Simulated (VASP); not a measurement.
# Bi (R-3m) in VASP: a series of runs

Runs on Bi. Level: PBE. Tasks: single point.

Program: VASP 6.6.1. These are calculated values, not measurements. Logs are shortened: lines on timing, memory, paths and dates and some standing lists are left out, and cuts for length are marked.

## (1) The cell of the first run

The structure is trigonal, space group R-3m (No. 166). The conventional cell has a = 3.021 Å, b = 3.021 Å, c = 7.279 Å, α = 90.00°, β = 90.00°, γ = 120.00°. Bi (site symmetry -3m) has 12 Bi at 2.99 to 3.02 Å within 3.9 Å.

## (2) Single point, PBE (19.17 Å³/atom)

Input file INCAR:

```
PREC = Accurate ; ENCUT = 520
EDIFF = 1E-7 ; ISMEAR = -1
SIGMA = 0.05 ; LREAL = F
LASPH = T ; NELM = 100
ALGO = Normal ; ISIF = 2
LWAVE = F ; LCHARG = F
GGA = PE ; NBANDS = 22
```

Input file KPOINTS:

```
Automatic mesh
0
Gamma
  11 11 11
```

Input file POSCAR:

```
Bi
1.0
    1.5103693872     -0.8720121723      4.8528336102
    0.0000000000      1.7440243446      4.8528336102
   -1.5103693872     -0.8720121723      4.8528336102
Bi
2
Direct
    0.2499999936      0.2499999936      0.2499999936
   -0.2499999936     -0.2499999936     -0.2499999936
```

Potentials or basis: VASP PAW PBE potentials, release 64 (Bi_d).

On the command line:

```
$ cat potpaw_PBE.64/Bi_d/POTCAR > POTCAR
$ mpirun -np 1 vasp_std > vasp.out
```

OUTCAR:

```text
PREC = Accurate
   ENCUT = 520
   EDIFF = 1E-7
   ISMEAR = -1
   LREAL = F
   LASPH = T
   NELM = 100
   ISIF = 2
   GGA = PE

 ion  position               nearest neighbor table
   1  0.250  0.250  0.250-   2 2.99   2 2.99   2 2.99   2 2.99   2 2.99   2 2.99
   2  0.750  0.750  0.750-   1 2.99   1 2.99   1 2.99   1 2.99   1 2.99   1 2.99

  LATTYP: Found a trigonal (rhomboedric) cell.
 ALAT       =     5.1567058247
 COS(alpha) =     0.8284259388

  Lattice vectors:

 A1 = (   1.5103693872,  -0.8720121723,   4.8528336102)
 A2 = (   0.0000000000,   1.7440243446,   4.8528336102)
 A3 = (  -1.5103693872,  -0.8720121723,   4.8528336102)

Analysis of symmetry for initial positions (statically):
=====================================================================
 Subroutine PRICEL returns following result:

  LATTYP: Found a trigonal (rhomboedric) cell.
 ALAT       =     2.9881630682
 COS(alpha) =     0.4890389952

  Lattice vectors:

 A1 = (  -1.5103693872,  -0.8720121723,  -2.4264166188)
 A2 = (   0.0000000000,   1.7440243446,  -2.4264166188)
 A3 = (   1.5103693872,  -0.8720121723,  -2.4264169914)

   2 primitive cells build up your supercell.

 Routine SETGRP: Setting up the symmetry group for a
 trigonal (rhombohedral) supercell.

 Subroutine GETGRP returns: Found 12 space group operations
 (whereof 12 operations were pure point group operations)
 out of a pool of 12 trial point group operations.

The static configuration has the point symmetry D_3d.

Analysis of symmetry for dynamics (positions and initial velocities):
=====================================================================
 Subroutine PRICEL returns following result:

  LATTYP: Found a trigonal (rhomboedric) cell.
 ALAT       =     2.9881630682
 COS(alpha) =     0.4890389952

  Lattice vectors:

 A1 = (  -1.5103693872,  -0.8720121723,  -2.4264166188)
 A2 = (   0.0000000000,   1.7440243446,  -2.4264166188)
 A3 = (   1.5103693872,  -0.8720121723,  -2.4264169914)

   2 primitive cells build up your supercell.

 Routine SETGRP: Setting up the symmetry group for a
 trigonal (rhombohedral) supercell.

 Subroutine GETGRP returns: Found 12 space group operations
 (whereof 12 operations were pure point group operations)
 out of a pool of 12 trial point group operations.

The dynamic configuration has the point symmetry D_3d.

 Subroutine INISYM returns: Found 12 space group operations
 (whereof 12 operations are pure point group operations),
 and found     2 'primitive' translations

----------------------------------------------------------------------------------------

                                     Primitive cell

  volume of cell :      19.1744

  direct lattice vectors                    reciprocal lattice vectors
    -1.510369387 -0.872012172 -2.426416619    -0.331044862 -0.191128821 -0.137376786
     0.000000000  1.744024345 -2.426416619    -0.000000017  0.382257671 -0.137376786
     1.510369387 -0.872012172 -2.426416991     0.331044828 -0.191128821 -0.137376786

  length of vectors
     2.988163068  2.988163068  2.988163371     0.406193683  0.406193683  0.406193655

  position of ions in fractional coordinates (direct lattice)
     0.500000000  0.500000000  0.500000000

  ion indices of the primitive-cell ions
   primitive index   ion index
                 1           1

----------------------------------------------------------------------------------------

 KPOINTS: Automatic mesh

Automatic generation of k-mesh.
 Grid dimensions read from file:
 generate k-points for:   11   11   11

 Generating k-lattice:

  Cartesian coordinates                     Fractional coordinates (reciprocal lattice)
     0.030094986 -0.017375348  0.006244399     0.090909091  0.000000000  0.000000000
     0.000000000  0.034750696  0.006244399     0.000000000  0.090909091  0.000000000
    -0.030094986 -0.017375348  0.006244399     0.000000000  0.000000000  0.090909091

  Length of vectors
     0.035307272  0.035307272  0.035307272

  Shift w.r.t. Gamma in fractional coordinates (k-lattice)
     0.000000000  0.000000000  0.000000000

 Subroutine IBZKPT returns following result:
 ===========================================

 Found    146 irreducible k-points:

 Following reciprocal coordinates:
            Coordinates               Weight
  0.000000  0.000000  0.000000      1.000000
  0.090909  0.000000  0.000000      6.000000
  0.181818 -0.000000  0.000000      6.000000
  0.272727  0.000000  0.000000      6.000000
  0.363636  0.000000 -0.000000      6.000000
  0.454545  0.000000 -0.000000      6.000000
[... 16 lines left out ...]
 -0.272727  0.181818 -0.000000     12.000000
 -0.181818  0.181818 -0.000000      6.000000
 [... further k-points ...]
   k-points           NKPTS =    146   k-points in BZ     NKDIM =    146   number of bands    NBANDS=     22
   number of dos      NEDOS =    301   number of ions     NIONS =      2
   total plane-waves  NPLWV =  64000
   dimension x,y,z NGX =    40 NGY =   40 NGZ =   40
   dimension x,y,z NGXF=    80 NGYF=   80 NGZF=   80
   ions per type =               2
   NGX,Y,Z   is equivalent  to a cutoff of  12.90, 12.90, 12.90 a.u.
   NGXF,Y,Z  is equivalent  to a cutoff of  25.79, 25.79, 25.79 a.u.
 SYSTEM =  unknown system
   PREC   = accura    normal or accurate (medium, high low for compatibility)
   ISTART =      0    job   : 0-new  1-cont  2-samecut
   ICHARG =      2    charge: 1-file 2-atom 10-const
   ISPIN  =      1    spin polarized calculation?
   LNONCOLLINEAR =      F non collinear calculations
   LSORBIT =      F    spin-orbit coupling
   LASPH  =      T    aspherical Exc in radial PAW
   ENCUT  =  520.0 eV  38.22 Ry    6.18 a.u.   9.59  9.59  9.59*2*pi/ulx,y,z
   NELM   =    100;   NELMIN=  2; NELMDL= -5     # of ELM steps
   EDIFF  = 0.1E-06   stopping-criterion for ELM
   LREAL  =      F    real-space projection
   EDIFFG = 0.1E-05   stopping-criterion for IOM
   NSW    =      0    number of steps for IOM
   IBRION =     -1    ionic relax: 0-MD 1-quasi-New 2-CG
   NFREE  =      0    steps in history (QN), initial steepest desc. (CG)
   ISIF   =      2    stress and relaxation
   ISYM   =      2    0-nonsym 1-usesym 2-fastsym
   POTIM  = 0.5000    time-step for ionic-motion
   TEBEG  =    0.0;   TEEND  =   0.0 temperature during run
   PSTRESS=    0.0 pullay stress
   NELECT =      30.0000    total number of electrons
   NUPDOWN=      -1.0000    fix difference up-down
   EMIN   =  10.00;   EMAX   =-10.00  energy-range for DOS
   EFERMI =   0.00;   METHOD = LEGACY
   ISMEAR =    -1;   SIGMA  =   0.05  broadening in eV -4-tet -1-fermi 0-gaus
   EFERMI_NEDOS =   21; number of points for ismear=-14 and -15
   IALGO  =     38    algorithm
   IMIX   =      4    mixing-type and parameters
     AMIX     =   0.40;   BMIX     =  1.00
     AMIX_MAG =   1.60;   BMIX_MAG =  1.00
  volume/ion in A,a.u.               =      19.17       129.40
  Fermi-wavevector in a.u.,A,eV,Ry     =   1.508451  2.850559 30.959017  2.275424
  Thomas-Fermi vector in A             =   2.618903
   LORBIT       =      0    0 simple, 1 ext, 2 COOP (PROOUT), +10 PAW based schemes
   GGA     = PE    functional components
   LHFCALC =     F    Hartree Fock is set to
   AEXX    =    0.0000 exact exchange contribution
   IVDW    =     0    specifies the selected vdW correction
   LEPSILON=     F    determine dielectric tensor
   LRPA    =     F    only Hartree local field effects (RPA)
 non-spin polarized calculation
  energy-cutoff  :      520.00
  volume of cell :       38.35
 maximum number of plane-waves:      1057
   NGX = 19   NGY = 19   NGZ = 19

 number of electron      29.9999997 magnetization

 Free energy of the ion-electron system (eV)
  ---------------------------------------------------
  ext. energy  EPLUGINS =         0.00000000
  ---------------------------------------------------
  free energy    TOTEN  =        -3.29446484 eV

  energy without entropy =       -3.28533729  energy(sigma->0) =       -3.28990106

 E-fermi :  15.6998     XC(G=0): -12.8322

 val. band max:       15.6919781166   @ k =  -0.1818   0.2727   0.0909
 cond. band min:      15.7023309667   @ k =   0.4545   0.4545   0.0000
 fundamental gap:      0.0103528501
 Fermi energy:        15.6997979343

 k-point     1 :       0.0000    0.0000    0.0000
  band No.  band energies     occupation
      1      -8.4454      2.00000
      2      -8.3292      2.00000
      3      -8.3292      2.00000
      4      -8.2981      2.00000
      5      -8.2823      2.00000
      6      -8.2823      2.00000
[... 14 lines left out ...]
     21      27.0739      0.00000
     22      27.6534      0.00000

 k-point     2 :       0.0909    0.0000    0.0000
  band No.  band energies     occupation
      1      -8.4126      2.00000
      2      -8.3400      2.00000
      3      -8.2991      2.00000
      4      -8.2883      2.00000
      5      -8.2722      2.00000
      6      -8.2392      2.00000
[... 14 lines left out ...]
     21      27.8179      0.00000
     22      28.2471      0.00000

 k-point     3 :       0.1818   -0.0000    0.0000
  band No.  band energies     occupation
      1      -8.3861      2.00000
      2      -8.3732      2.00000
      3      -8.2439      2.00000
      4      -8.2258      2.00000
      5      -8.2063      2.00000
      6      -8.1235      2.00000
[... 14 lines left out ...]
     21      26.5872      0.00000
     22      29.2071      0.00000

 k-point     4 :       0.2727    0.0000    0.0000
  band No.  band energies     occupation
      1      -8.4229      2.00000
      2      -8.4149      2.00000
      3      -8.1769      2.00000
      4      -8.1467      2.00000
      5      -8.1214      2.00000
      6      -8.0261      2.00000
[... 14 lines left out ...]
     21      26.1546      0.00000
     22      30.9853      0.00000

 k-point     5 :       0.3636    0.0000   -0.0000
  band No.  band energies     occupation
      1      -8.4593      2.00000
      2      -8.4494      2.00000
      3      -8.2248      2.00000
      4      -8.1305      2.00000
      5      -8.0798      2.00000
      6      -7.9708      2.00000
[... 14 lines left out ...]
     21      27.0453      0.00000
     22      30.5761      0.00000

 k-point     6 :       0.4545    0.0000   -0.0000
  band No.  band energies     occupation
      1      -8.4743      2.00000
      2      -8.4691      2.00000
      3      -8.2557      2.00000
      4      -8.2239      2.00000
      5      -8.0170      2.00000
      6      -7.9535      2.00000
[... 14 lines left out ...]
     21      28.1165      0.00000
     22      29.3082      0.00000

 k-point     7 :       0.0909    0.0909    0.0000
  band No.  band energies     occupation
      1      -8.4157      2.00000
      2      -8.3295      2.00000
      3      -8.3065      2.00000
      4      -8.2873      2.00000
      5      -8.2731      2.00000
      6      -8.2346      2.00000
[... 324 lines left out ...]
      6      -8.0682      2.00000
[... 14 lines left out ...]
     21      26.2529      0.00000
     22      27.8629      0.00000

 k-point    21 :      -0.4545    0.1818    0.0000
  band No.  band energies     occupation
      1      -8.3856      2.00000
      2      -8.3585      2.00000
      3      -8.3076      2.00000
      4      -8.2392      2.00000
      5      -8.0564      2.00000
      6      -8.0214      2.00000
[... 14 lines left out ...]
     21      26.4246      0.00000
     22      28.0272      0.00000

 k-point    22 :      -0.3636    0.1818   -0.0000
  band No.  band energies     occupation
      1      -8.3534      2.00000
      2      -8.3443      2.00000
      3      -8.3104      2.00000
      4      -8.2559      2.00000
      5      -8.0595      2.00000
      6      -8.0403      2.00000
[... 14 lines left out ...]
     21      27.6876      0.00000
     22      27.9320      0.00000

 k-point    23 :      -0.2727    0.1818   -0.0000
  band No.  band energies     occupation
      1      -8.3441      2.00000
      2      -8.3117      2.00000
      3      -8.2810      2.00000
      4      -8.2319      2.00000
      5      -8.1198      2.00000
      6      -8.0574      2.00000
[... 14 lines left out ...]
     21      27.6978      0.00000
     22      29.0917      0.00000

 k-point    24 :      -0.1818    0.1818   -0.0000
  band No.  band energies     occupation
      1      -8.3301      2.00000
      2      -8.3208      2.00000
      3      -8.2666      2.00000
      4      -8.2484      2.00000
      5      -8.0864      2.00000
      6      -8.0710      2.00000
[... 14 lines left out ...]
     21      26.8029      0.00000
     22      27.9084      0.00000

 [... further k-points ...]

------------------------ aborting loop because EDIFF is reached ----------------------------------------

  FORCE on cell =-STRESS in cart. coord.  units (eV):
  Direction    XX          YY          ZZ          XY          YZ          ZX
  --------------------------------------------------------------------------------------
  -------------------------------------------------------------------------------------
  Total       20.1609606     20.1609606     20.0921209      0.0000000     -0.0000000      0.0000000
  in kB      842.3051016    842.3051017    839.4290439      0.0000000     -0.0000000      0.0000000
  external PRESSURE =     841.3464157 kB  Pullay stress =       0.0000000 kB

 VOLUME and BASIS-vectors are now :
 -----------------------------------------------------------------------------
  energy-cutoff  :      520.00
  volume of cell :       38.35
      direct lattice vectors                 reciprocal lattice vectors
     1.510369387 -0.872012172  4.852833610     0.331044845 -0.191128830  0.068688391
     0.000000000  1.744024345  4.852833610     0.000000000  0.382257661  0.068688391
    -1.510369387 -0.872012172  4.852833610    -0.331044845 -0.191128830  0.068688391

 POSITION                                       TOTAL-FORCE (eV/Angst)
 -----------------------------------------------------------------------------------
      0.00000      0.00000      3.63963         0.000000      0.000000      0.000000
      0.00000      0.00000     10.91888         0.000000      0.000000     -0.000000
 -----------------------------------------------------------------------------------
    total drift:                               -0.000000     -0.000000      0.000000

  FREE ENERGIE OF THE ION-ELECTRON SYSTEM (eV)
  ---------------------------------------------------
  free  energy   TOTEN  =        -3.2944648375 eV

  energy  without entropy=       -3.2853372857  energy(sigma->0) =       -3.28990106
```

It took 6.2 min on 1 thread of AMD EPYC 7R13, shared host; peak memory 0.3 GiB.

What came out:

| Quantity | Value |
| --- | --- |
| Free energy | -3.2945 eV |
| Pressure | 84.1 GPa |
| Band gap on the k mesh | zero (bands 15 and 16 overlap by 10.26 eV) |

Caveat: the cell stands under pressure; spin-orbit coupling is left out, which moves the levels of the heavy elements.

## (3) Single point, PBE

This run uses another cell than the first one, of 22.12 Å³/atom.

Input file INCAR:

```
ALGO = Normal ; EDIFF = 1E-7
ENCUT = 520 ; GGA = PE
ISIF = 2 ; ISMEAR = -1
LASPH = T ; LCHARG = T
LELF = T ; LREAL = F
LVHAR = T ; LWAVE = F
NBANDS = 22 ; NELM = 60
PREC = Accurate ; SIGMA = 0.05
```

Input file KPOINTS:

```
k-points
0
Gamma
  11 11 11
```

Input file POSCAR:

```
Bi
1.0
    1.5869757738     -0.9162408902      5.0718810870
    0.0000000000      1.8324817804      5.0718810870
   -1.5869757738     -0.9162408902      5.0718810870
Bi
2
Direct
    0.2500028511      0.2500028511      0.2500028511
   -0.2500028511     -0.2500028511     -0.2500028511
```

Potentials or basis: VASP PAW PBE potentials, release 64 (Bi_d).

On the command line:

```
$ cat potpaw_PBE.64/Bi_d/POTCAR > POTCAR
$ mpirun -np 1 vasp_std > vasp.out
```

Run time: 6 min. Hardware: 1 thread of AMD EPYC 7R13, shared host; peak memory 0.31 GiB.

It converged, with:

- Free energy: -5.5588 eV
- Pressure: 43.0 GPa
- Band gap on the k mesh: zero (bands 15 and 16 overlap by 8.82 eV)

Stress tensor (GPa, compression positive):
```
42.88  0.00  0.00
 0.00 42.88  0.00
 0.00  0.00 43.23
```

Levels at points of the mesh, in eV from the Fermi level:
```csv
k point,band 11,band 12,band 13,band 14,band 15,band 16,band 17,band 18,band 19,band 20
"(0.00, 0.00, 0.00)",-16.62,-11.27,-7.67,4.65,4.65,7.26,7.26,7.76,7.95,8.67
```

Caveat: the cell stands under pressure; spin-orbit coupling is left out, which moves the levels of the heavy elements.

(Part 1 of 2 ends here.)
